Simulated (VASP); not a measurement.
Set up this calculation in VASP 6.6.1, as the native input.

```
Task                   : single point
Functional             : PBE
Potentials or basis    : VASP PAW PBE potentials, release 64 (Gd, N)
Cutoff                 : 520 eV
k mesh                 : 6 × 6 × 4
Occupations            : gaussian, width 0.1 eV
Spin                   : collinear spin, antiferromagnetic start
Starting moments       : [7.0, -7.0, 0.0, 0.0] μB
Dipole correction      : no
Further INCAR settings : ALGO = Normal; EDIFF = 1e-07; NBANDS = 35
```

The structure of GdN lies in POSCAR:

```
GdN
1.0
    3.9466857900      0.0000000000      0.0000000000
   -1.9733429000      3.4179301600      0.0000000000
    0.0000000000      0.0000000000      4.7296699000
Gd N
2 2
Direct
    0.6666666700      0.3333333300      0.7500000000
    0.3333333300      0.6666666700      0.2500000000
    0.6666666700      0.3333333300      0.2500000000
    0.3333333300      0.6666666700      0.7500000000
```

The cell was generated, and may not be a known phase.

One way to write it, as run:

INCAR

```
SYSTEM = GdN
PREC = Accurate
ENCUT = 520
EDIFF = 1E-7
ISMEAR = 0
SIGMA = 0.1
LREAL = .FALSE.
LASPH = .TRUE.
NELM = 150
ALGO = Normal
ISIF = 2
LWAVE = .FALSE.
LCHARG = .FALSE.
ISPIN = 2
MAGMOM = 7 -7 0 0
LORBIT = 11
LMAXMIX = 6
GGA = PE
NBANDS = 35
```

KPOINTS

```
regular mesh
0
G
  6 6 4
  0 0 0
```

Potentials or basis: VASP PAW PBE potentials, release 64 (Gd, N).

The run is started by

```sh
$ cat potpaw_PBE.64/Gd/POTCAR potpaw_PBE.64/N/POTCAR > POTCAR
$ mpirun -np 1 vasp_std > vasp.out
```

It gave:

```
Pressure                                              : 20.6 GPa
Band gap on the k mesh                                : 0.41 eV (least direct gap 0.53 eV)
Net moment                                            : 0.00 μB per cell
Site moments                                          : Gd +6.75, -6.75; N +0.02, -0.02 μB
Valence electrons inside the program's atomic spheres : Gd 15.37; N 3.73
```

Caveat: the stress differs along the axes, from 17 to 27 GPa; the antiferromagnetic order is the one typed at the start, and another may lie lower; spin-orbit coupling is left out, which moves the levels of the heavy elements; semilocal functionals describe open f shells poorly, which spoils levels, moments and volumes.

It took 7 min on 1 thread of Intel(R) Xeon(R) 6975P-C (Granite Rapids), with other jobs on the host, peak memory 0.27 GiB.
